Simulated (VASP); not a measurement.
Wanted: the native input for a VASP 6.6.1 run.

```yaml
Task: single point
Functional: r2SCAN
Potentials_or_basis: VASP PAW PBE potentials, release 64 (Mg, Se)
Cutoff: 660 eV
k_mesh: 8 × 8 × 8
Occupations: gaussian, width 0.05 eV
Spin: no spin polarisation
Dipole_correction: no
Further_INCAR_settings: ALGO = Normal; EDIFF = 1e-06; NBANDS = 11
```

Crystal: MgSe.

```
Mg Se
1.0
     0.00000    2.72550    2.72550
     2.72550    0.00000    2.72550
     2.72550    2.72550    0.00000
Mg Se
1 1
Direct
  0.00000 0.00000 0.00000
  0.52752 0.52752 0.47248
```

This cell differs from its parent crystal: all Se atoms moved -0.150 Å, as atom 2 towards its neighbour atom 1 (Mg) at 2.725 Å.

One way to write it, as run:

POSCAR

```
MgSe
1.0
    0.0000000000      2.7255000000      2.7255000000
    2.7255000000      0.0000000000      2.7255000000
    2.7255000000      2.7255000000      0.0000000000
Mg Se
1 1
Direct
    0.0000000000      0.0000000000      0.0000000000
    0.5275178866      0.5275178866      0.4724821134
```

INCAR.step1

```
SYSTEM = MgSe
ALGO = Normal
EDIFF = 1E-5
ENCUT = 660
GGA = PE
GGA_COMPAT = .False.
ISMEAR = 0
LASPH = .True.
LCHARG = .False.
LREAL = .False.
LWAVE = .True.
NBANDS = 11
NELM = 120
PREC = Accurate
SIGMA = 0.05
```

INCAR.step2

```
SYSTEM = MgSe
ALGO = Normal
EDIFF = 1E-6
ENCUT = 660
GGA_COMPAT = .False.
ISIF = 2
ISMEAR = 0
ISTART = 1
LASPH = .True.
LCHARG = .False.
LMIXTAU = .True.
LREAL = .False.
LWAVE = .False.
METAGGA = R2SCAN
NBANDS = 11
NELM = 120
PREC = Accurate
SIGMA = 0.05
```

KPOINTS

```
k-points
0
Gamma
  8 8 8
  0 0 0
```

Potentials or basis: VASP PAW PBE potentials, release 64 (Mg, Se).

Run with:

```sh
$ cat potpaw_PBE.64/Mg/POTCAR potpaw_PBE.64/Se/POTCAR > POTCAR
$ cp INCAR.step1 INCAR
$ mpirun -np 1 vasp_std > vasp.out
$ cp INCAR.step2 INCAR
$ mpirun -np 1 vasp_std > vasp.out
```

Results of the run:

```
Pressure               : 1.1 GPa
Largest force          : 0.411 eV/Å
Band gap on the k mesh : 2.47 eV, indirect (least direct gap 3.49 eV)
```

Caveat: the cell differs from its parent crystal (all Se atoms moved -0.150 Å, as atom 2 towards its neighbour atom 1 (Mg) at 2.725 Å); the PAW data sets were made with another functional, which shifts forces and pressure a little.

It took 63 s on 1 thread of Intel(R) Xeon(R) Platinum 8559C (Emerald Rapids), with other jobs on the host, peak memory 0.21 GiB.
